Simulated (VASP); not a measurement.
# CdO2 (Pnnm) in VASP: settings compared, part 2 of 3

VASP 6.6.1.

### 3 Relaxation of cell and atoms, PBEsol

This run uses another cell than the first one, of 13.16 Å³/atom.

Input file INCAR:

```
PREC = Accurate
ENCUT = 600
EDIFF = 1E-7
ISMEAR = -1
SIGMA = 0.03
LREAL = F
LASPH = T
NELM = 60
ALGO = Normal
ISIF = 3
LWAVE = F
LCHARG = F
GGA = PS
IBRION = 2
NSW = 100
EDIFFG = -0.01
```

Input file KPOINTS:

```
Automatic mesh
0
Gamma
  4 4 6
```

Input file POSCAR:

```
CdO2
1.0
    4.8807778400      0.0000000000      0.0000000000
    0.0000000000      4.9763949300      0.0000000000
    0.0000000000      0.0000000000      3.2500122700
Cd O
2 4
Direct
    0.5000000000      0.5000000000      0.5000000000
    0.0000000000      0.0000000000      0.0000000000
    0.7858320000      0.1798160000      0.5000000000
    0.2141680000      0.8201840000      0.5000000000
    0.2858320000      0.3201840000      0.0000000000
    0.7141680000      0.6798160000      0.0000000000
```

Potentials or basis: VASP PAW PBE potentials, release 64 (Cd, O).

The run is started by

```console
$ cat potpaw_PBE.64/Cd/POTCAR potpaw_PBE.64/O/POTCAR > POTCAR
$ mpirun -np 1 vasp_std > vasp.out
```

OUTCAR:

```text
PREC = Accurate
   ENCUT = 600
   EDIFF = 1E-7
   ISMEAR = -1
   LREAL = F
   LASPH = T
   NELM = 60
   ISIF = 3
   GGA = PS
   IBRION = 2
   NSW = 100
   EDIFFG = -0.01

 ion  position               nearest neighbor table
   1  0.500  0.500  0.500-   3 2.12   4 2.12   5 2.13   6 2.13   5 2.13   6 2.13
   2  0.000  0.000  0.000-   5 2.12   6 2.12   3 2.13   4 2.13   3 2.13   4 2.13
   3  0.786  0.180  0.500-   1 2.12   2 2.13   2 2.13
   4  0.214  0.820  0.500-   1 2.12   2 2.13   2 2.13
   5  0.286  0.320  0.000-   2 2.12   1 2.13   1 2.13
   6  0.714  0.680  0.000-   2 2.12   1 2.13   1 2.13

  LATTYP: Found a simple orthorhombic cell.
 ALAT       =     3.2500122700
 B/A-ratio  =     1.5017721272
 C/A-ratio  =     1.5311926592

  Lattice vectors:

 A1 = (   0.0000000000,   0.0000000000,   3.2500122700)
 A2 = (   4.8807778400,   0.0000000000,   0.0000000000)
 A3 = (   0.0000000000,   4.9763949300,   0.0000000000)

Analysis of symmetry for initial positions (statically):
=====================================================================
 Subroutine PRICEL returns:
 Original cell was already a primitive cell.

 Routine SETGRP: Setting up the symmetry group for a
 simple orthorhombic supercell.

 Subroutine GETGRP returns: Found  8 space group operations
 (whereof  4 operations were pure point group operations)
 out of a pool of  8 trial point group operations.

The static configuration has the point symmetry C_2h.
 The point group associated with its full space group is D_2h.

Analysis of symmetry for dynamics (positions and initial velocities):
=====================================================================
 Subroutine PRICEL returns:
 Original cell was already a primitive cell.

 Routine SETGRP: Setting up the symmetry group for a
 simple orthorhombic supercell.

 Subroutine GETGRP returns: Found  8 space group operations
 (whereof  4 operations were pure point group operations)
 out of a pool of  8 trial point group operations.

The dynamic configuration has the point symmetry C_2h.
 The point group associated with its full space group is D_2h.

 Subroutine INISYM returns: Found  8 space group operations
 (whereof  4 operations are pure point group operations),
 and found     1 'primitive' translations

----------------------------------------------------------------------------------------

                                     Primitive cell

  volume of cell :      78.9385

  direct lattice vectors                    reciprocal lattice vectors
     4.880777840  0.000000000  0.000000000     0.204885375  0.000000000  0.000000000
     0.000000000  4.976394930  0.000000000     0.000000000  0.200948682  0.000000000
     0.000000000  0.000000000  3.250012270     0.000000000  0.000000000  0.307691146

  length of vectors
     4.880777840  4.976394930  3.250012270     0.204885375  0.200948682  0.307691146

  position of ions in fractional coordinates (direct lattice)
     0.500000000  0.500000000  0.500000000
     0.000000000  0.000000000  0.000000000
     0.785832000  0.179816000  0.500000000
     0.214168000  0.820184000  0.500000000
     0.285832000  0.320184000  0.000000000
     0.714168000  0.679816000  0.000000000

  ion indices of the primitive-cell ions
   primitive index   ion index
                 1           1
[... 66 lines left out ...]
   NGXF,Y,Z  is equivalent  to a cutoff of  27.25, 26.73, 28.65 a.u.
 SYSTEM =  unknown system
   PREC   = accura    normal or accurate (medium, high low for compatibility)
   ISTART =      0    job   : 0-new  1-cont  2-samecut
   ICHARG =      2    charge: 1-file 2-atom 10-const
   ISPIN  =      1    spin polarized calculation?
   LNONCOLLINEAR =      F non collinear calculations
   LSORBIT =      F    spin-orbit coupling
   LASPH  =      T    aspherical Exc in radial PAW
   ENCUT  =  600.0 eV  44.10 Ry    6.64 a.u.   9.75  9.94  6.49*2*pi/ulx,y,z
   NELM   =     60;   NELMIN=  2; NELMDL= -5     # of ELM steps
   EDIFF  = 0.1E-06   stopping-criterion for ELM
   LREAL  =      F    real-space projection
   EDIFFG = -.1E-01   stopping-criterion for IOM
   NSW    =    100    number of steps for IOM
   IBRION =      2    ionic relax: 0-MD 1-quasi-New 2-CG
   NFREE  =      1    steps in history (QN), initial steepest desc. (CG)
   ISIF   =      3    stress and relaxation
   ISYM   =      2    0-nonsym 1-usesym 2-fastsym
   POTIM  = 0.5000    time-step for ionic-motion
   TEBEG  =    0.0;   TEEND  =   0.0 temperature during run
   PSTRESS=    0.0 pullay stress
   NELECT =      48.0000    total number of electrons
   NUPDOWN=      -1.0000    fix difference up-down
   EMIN   =  10.00;   EMAX   =-10.00  energy-range for DOS
   EFERMI =   0.00;   METHOD = LEGACY
   ISMEAR =    -1;   SIGMA  =   0.03  broadening in eV -4-tet -1-fermi 0-gaus
   EFERMI_NEDOS =   21; number of points for ismear=-14 and -15
   IALGO  =     38    algorithm
   IMIX   =      4    mixing-type and parameters
     AMIX     =   0.40;   BMIX     =  1.00
     AMIX_MAG =   1.60;   BMIX_MAG =  1.00
  volume/ion in A,a.u.               =      13.16        88.78
  Fermi-wavevector in a.u.,A,eV,Ry     =   1.386944  2.620944 26.172356  1.923614
  Thomas-Fermi vector in A             =   2.511212
   LORBIT       =      0    0 simple, 1 ext, 2 COOP (PROOUT), +10 PAW based schemes
   GGA     = PS    functional components
   LHFCALC =     F    Hartree Fock is set to
   AEXX    =    0.0000 exact exchange contribution
   IVDW    =     0    specifies the selected vdW correction
   LEPSILON=     F    determine dielectric tensor
   LRPA    =     F    only Hartree local field effects (RPA)
 conjugate gradient relaxation of ions
 non-spin polarized calculation
  energy-cutoff  :      600.00
  volume of cell :       78.94
 maximum number of plane-waves:      2660
 NGX is ok and might be reduce to    40

--------------------------------------- Ionic step        1  -------------------------------------------

 number of electron      48.0000011 magnetization

 Free energy of the ion-electron system (eV)
  ---------------------------------------------------
  ext. energy  EPLUGINS =         0.00000000
  ---------------------------------------------------
  free energy    TOTEN  =       -23.04071922 eV

  energy without entropy =      -23.02513176  energy(sigma->0) =      -23.03292549

------------------------ aborting loop because EDIFF is reached ----------------------------------------

  FORCE on cell =-STRESS in cart. coord.  units (eV):
  Direction    XX          YY          ZZ          XY          YZ          ZX
  --------------------------------------------------------------------------------------
  -------------------------------------------------------------------------------------
  Total       -0.5461430      0.1441677      1.1566108      0.0000000      0.0000000      0.0000000
  in kB      -11.0848052      2.9261027     23.4751811      0.0000000      0.0000000      0.0000000
  external PRESSURE =       5.1054929 kB  Pullay stress =       0.0000000 kB
[... 101 lines left out ...]
  FREE ENERGIE OF THE ION-ELECTRON SYSTEM (eV)
  ---------------------------------------------------
  free  energy   TOTEN  =       -23.1417685463 eV

  energy  without entropy=      -23.1282792613  energy(sigma->0) =      -23.13502390

[... ionic steps 4 to 20 ...]

--------------------------------------- Ionic step       21  -------------------------------------------

 number of electron      47.9999997 magnetization

------------------------ aborting loop because EDIFF is reached ----------------------------------------
[... 75 lines left out ...]
--------------------------------------- Ionic step       23  -------------------------------------------

 number of electron      47.9999997 magnetization

 Free energy of the ion-electron system (eV)
  ---------------------------------------------------
  ext. energy  EPLUGINS =         0.00000000
  ---------------------------------------------------
  free energy    TOTEN  =       -23.15880254 eV

  energy without entropy =      -23.14515843  energy(sigma->0) =      -23.15198048

 E-fermi :  -0.0724     XC(G=0): -10.8475

 val. band max:       -0.0757818218   @ k =   0.2500   0.0000   0.0000
 cond. band min:      -0.0455901070   @ k =   0.2500   0.0000   0.1667
 fundamental gap:      0.0301917148
 Fermi energy:        -0.0724266103

 k-point     1 :       0.0000    0.0000    0.0000
  band No.  band energies     occupation
      1     -17.7025      2.00000
      2     -16.8436      2.00000
      3     -16.3066      2.00000
      4     -16.1900      2.00000
      5      -8.4271      2.00000
      6      -7.9855      2.00000
[... 733 lines left out ...]
     27       8.3014      0.00000
     28       8.3014      0.00000

 [... further k-points ...]
[... 5 lines left out ...]
  --------------------------------------------------------------------------------------
  -------------------------------------------------------------------------------------
  Total        0.0286232     -0.0181598      0.0218973      0.0000000      0.0000000      0.0000000
  in kB        0.5802893     -0.3681616      0.4439337      0.0000000      0.0000000      0.0000000
  external PRESSURE =       0.2186871 kB  Pullay stress =       0.0000000 kB
[... 21 lines left out ...]
  FREE ENERGIE OF THE ION-ELECTRON SYSTEM (eV)
  ---------------------------------------------------
  free  energy   TOTEN  =       -23.1588025361 eV

  energy  without entropy=      -23.1451584315  energy(sigma->0) =      -23.15198048

 reached required accuracy - stopping structural energy minimisation
```

OSZICAR:

```text
N       E                     dE             d eps       ncg     rms          rms(c)
DAV:   1     0.447931821429E+03    0.44793E+03   -0.29299E+04  2032   0.193E+03
DAV:   2     0.210347237151E+01   -0.44583E+03   -0.43462E+03  2392   0.459E+02
DAV:   3    -0.274159989600E+02   -0.29519E+02   -0.28733E+02  2232   0.124E+02
DAV:   4    -0.278387777957E+02   -0.42278E+00   -0.41983E+00  2280   0.149E+01
[... 211 lines left out ...]
DAV:   2    -0.231588458678E+02    0.15251E-03   -0.37338E-04  2132   0.230E-01    0.679E-02
DAV:   3    -0.231588137495E+02    0.32118E-04   -0.45176E-05  2144   0.487E-02    0.311E-02
DAV:   4    -0.231588038811E+02    0.98684E-05   -0.96356E-06  2292   0.374E-02    0.162E-02
DAV:   5    -0.231588026217E+02    0.12594E-05   -0.27396E-06  2240   0.167E-02    0.340E-03
DAV:   6    -0.231588025361E+02    0.85683E-07   -0.39245E-07  1920   0.474E-03
  23 F= -.23158803E+02 E0= -.23151980E+02  d E =-.517173E-04
```

Run time: 8.5 min. Hardware: 1 thread of Intel Xeon 6975P-C (Granite Rapids), shared host; peak memory 0.26 GiB.

What came out:

- Free energy: -23.1588 eV
- Relaxed volume: 13.17 Å³/atom
- Relaxed cell: a = 4.702 Å, b = 4.985 Å, c = 3.372 Å, α = 90.00°, β = 90.00°, γ = 90.00°
- Space group after relaxing (to 0.1 Å): Pnnm (No. 58)
- Energy gained by relaxing: 19.7 meV/atom
- Ionic steps: 23
- Pressure after relaxing: 0.0 GPa
- Largest force after relaxing: 0.008 eV/Å
- Band gap on the k mesh: zero (bands 24 and 25 overlap by 0.82 eV)

Forces in eV/Å, atoms in the order of the input:
```
Cd   0.000  0.000  0.000
Cd   0.000  0.000  0.000
O    0.008  0.000  0.000
O   -0.008  0.000  0.000
O    0.008  0.000  0.000
O   -0.008  0.000  0.000
```

Step by step:
```
step  energy change (eV)  largest force (eV/Å)  pressure (GPa)  volume (Å³)
   1              0.0000                0.5086            0.51        78.94
   2             -0.0531                0.3510           -0.23        79.41
   3             -0.1010                0.0587           -1.54        80.56
   4             -0.1014                0.0520           -1.46        80.48
   5             -0.1066                0.1277            1.17        78.58
   6             -0.1086                0.0894            0.23        79.22
   7             -0.1129                0.0487            0.10        79.01
   8             -0.1136                0.0356            0.05        78.88
   9             -0.1136                0.0357            0.05        78.88
  10             -0.1140                0.0342           -0.02        78.95
  11             -0.1151                0.0307           -0.25        79.13
  12             -0.1159                0.0295           -0.71        79.51
  13             -0.1160                0.0287           -0.70        79.50
  14             -0.1163                0.0263           -0.65        79.48
  15             -0.1168                0.0218           -0.54        79.42
  16             -0.1175                0.0131           -0.32        79.32
  17             -0.1175                0.0027            0.10        79.10
  18             -0.1178                0.0057           -0.11        79.21
  19             -0.1178                0.0058           -0.08        79.18
  20             -0.1180                0.0061            0.00        79.11
  21             -0.1180                0.0069            0.16        78.95
  22             -0.1180                0.0068            0.10        78.99
  23             -0.1181                0.0084            0.02        79.03
```

Final structure:
```cif
data_structure
_symmetry_space_group_name_H-M 'P 1'
_symmetry_Int_Tables_number 1
_cell_length_a 4.7019
_cell_length_b 4.9846
_cell_length_c 3.3719
_cell_angle_alpha 90.000
_cell_angle_beta 90.000
_cell_angle_gamma 90.000
_cell_volume 79.03
loop_
_atom_site_label
_atom_site_type_symbol
_atom_site_fract_x
_atom_site_fract_y
_atom_site_fract_z
_atom_site_occupancy
Cd1 Cd 0.50000 0.50000 0.50000 1
Cd2 Cd 0.00000 0.00000 0.00000 1
O1 O 0.80759 0.17904 0.50000 1
O2 O 0.19241 0.82096 0.50000 1
O3 O 0.30759 0.32096 0.00000 1
O4 O 0.69241 0.67904 0.00000 1
```

Caveat: the PAW data sets were made with another functional, which shifts forces and pressure a little.

(Continued in part 3 of 3.)

The gap in the log of VASP goes by the Fermi energy; the results here count the filled bands.